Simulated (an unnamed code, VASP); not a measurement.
## One calculation of BP, two programs

Contents of INCAR:

```
PREC = Accurate ; ENCUT = 520
EDIFF = 1E-8 ; ISMEAR = 1
SIGMA = 0.1 ; LREAL = False
LASPH = True ; NELM = 80
ALGO = Normal ; ISIF = 2
LWAVE = False ; LCHARG = False
GGA = PE ; LEFG = True
ISYM = 0 ; NBANDS = 11
```

KPOINTS

```
Automatic mesh
0
Gamma
  16 16 16
```

Contents of POSCAR:

```
BP
1.0
    0.0000000000      2.1597997182      2.1597997182
    2.1597997182      0.0000000000      2.1597997182
    2.1597997182      2.1597997182      0.0000000000
B P
1 1
Direct
    0.0000000000      0.0000000000      0.0000000000
    0.5000000000      0.5000000000      0.5000000000
```

Input for the unnamed code:

```yaml
crystal:
  lattice:
    - [0.0, 2.1597997182, 2.1597997182]
    - [2.1597997182, 0.0, 2.1597997182]
    - [2.1597997182, 2.1597997182, 0.0]
  atoms:
    - { symbol: B, position: [0.0, 0.0, 0.0] }
    - { symbol: P, position: [0.5, 0.5, 0.5] }
  symmetry: { detect: false }
kpoints:
  mp_grid: { grid: [16, 16, 16] }
  band_path:
    path:
      - [0.0, 0.0, 0.0]
      - [0.5, 0.0, 0.5]
      - [0.625, 0.25, 0.625]
      - [0.375, 0.375, 0.75]
      - [0.0, 0.0, 0.0]
      - [0.5, 0.5, 0.5]
      - [0.5, 0.25, 0.75]
      - [0.5, 0.0, 0.5]
    npoints: 8
scf:
  occupations: { method: methfessel_paxton, width: 0.1 }
  mixing: { algorithm: msr1, beta: 0.3, ndim: 16 }
hamiltonian:
  xc: pbe
  pseudopotentials: { kind: all_electron, datasets: crystal }
output:
  forces: true
  stress: true
  eigenvalues: true
  efg: { contact_densities: true }
```

Alike in both runs: task electric field gradients; functional PBE; k mesh 16 × 16 × 16; occupations methfessel-paxton of order 1, width 0.1 eV; no spin polarisation.

|  | VASP | unnamed code |
| --- | --- | --- |
| version | VASP 6.6.1 | unnamed code |
| potentials or method | VASP PAW PBE potentials, release 64 (B, P), cutoff 520 eV | all-electron PAW with datasets made for the crystal, scalar-relativistic |

|  | VASP | unnamed code | unnamed code less VASP |
| --- | --- | --- | --- |
| gap on the k mesh at the Fermi level (eV) | none | none | - |
| pressure (GPa) | -0.3 | 0.0 | +0.27 |

A gap of «none» marks a metal or a gap that the smearing closes. The unnamed code ran all-electron here, and VASP with PAW potentials.

Run times:

- unnamed code: 63 s of wall time on 1 thread of an Intel Xeon 6975P-C (Granite Rapids), started by `dft run input.yaml --threads 1 --pin off --max-ram 2048MiB --backend cpu --events-out ev --progress --plain --runs-dir out`.

Each time is that of a single run on a shared host, so it is rough. A time includes anything else that the run computed. The unnamed code was a development build. These times show the scale of the cost.
